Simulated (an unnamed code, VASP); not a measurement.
**One calculation of Sr, two programs**

INCAR

```
SYSTEM = Sr
PREC = Accurate
ENCUT = 520
EDIFF = 1E-7
ISMEAR = 0
SIGMA = 0.15
LREAL = .False.
LASPH = .True.
NELM = 80
ALGO = Fast
ISIF = 2
LWAVE = .False.
LCHARG = .False.
GGA = PS
NBANDS = 17
```

File KPOINTS:

```
Automatic mesh
0
Gamma
  12 12 8
  0 0 0
```

The input POSCAR:

```
Sr
1.0
    3.7820040047      0.0000000000      0.0000000000
   -1.8910020024      4.0744781177      0.0000000000
    0.0000000000      0.0000000000      6.7182569396
Sr
2
Direct
    0.3333333333      0.6666666667      0.2500000000
    0.6666666667      0.3333333333      0.7500000000
```

Input for the unnamed code:

```yaml
crystal:
  lattice:
    - [3.7820040047, 0.0, 0.0]
    - [-1.8910020024, 4.0744781177, 0.0]
    - [0.0, 0.0, 6.7182569396]
  atoms:
    - { symbol: Sr, position: [0.3333333333, 0.6666666667, 0.25] }
    - { symbol: Sr, position: [0.6666666667, 0.3333333333, 0.75] }
basis:
  ecutwfc: 420
kpoints:
  mp_grid: { grid: [12, 12, 8] }
hamiltonian:
  xc: pbesol
  pseudopotentials: { kind: paw }
scf:
  occupations: { method: gaussian, width: 0.15 }
output:
  forces: true
  stress: true
  eigenvalues: true
```

Change from the starting cell: strain +e along x and -e along y -0.1100, strain +e along z and -e/2 along x and y -0.0233.

Alike in both runs: task single point; functional PBEsol; k mesh 12 × 12 × 8; occupations gaussian, width 0.15 eV; no spin polarisation.

|  | VASP | unnamed code |
| --- | --- | --- |
| version | VASP 6.6.1 | unnamed code |
| potentials or method | VASP PAW PBE potentials, release 64 (Sr_sv) | scalar-relativistic, plane waves, PAW |
| plane-wave cutoff (eV) | 520 | 420 |
| valence electrons in the cell | 20 | 20 |

|  | VASP | unnamed code | unnamed code less VASP |
| --- | --- | --- | --- |
| gap on the k mesh at the Fermi level (eV) | none | none | - |
| pressure (GPa) | 0.4 | 0.4 | -0.01 |
| traceless stress, the component that is largest in VASP (GPa) | 2.70 | 2.70 | -0.004 |
| rms of the force components (eV/Å) | 0.128 | 0.127 | -0.0003 |

VASP's potentials were made for PBE, not for PBEsol. Atom by atom the forces differ by 0.000 eV/Å (rms over components). A gap of «none» marks a metal or a gap that the smearing closes. The functional is the same, so the differences come from potentials, cutoffs and numerics.

How long it took:

|  | unnamed code | VASP |
| --- | --- | --- |
| wall time | 26 s | not given |
| run on | 1 thread | 1 core |
| processor | Arm Neoverse N1 | Intel Xeon Platinum 8259CL (Skylake/Cascade Lake) |
| launch command | `dft run input.yaml --threads 1 --pin off --max-ram 2048MiB --backend cpu --events-out ev --progress --plain --runs-dir out` | `mpirun -np 1 vasp_std > vasp.out` |

Each run was timed once on a host shared with other jobs, which can slow it. A time includes anything else that the run computed. The unnamed code was a development build. These times show the scale of the cost.
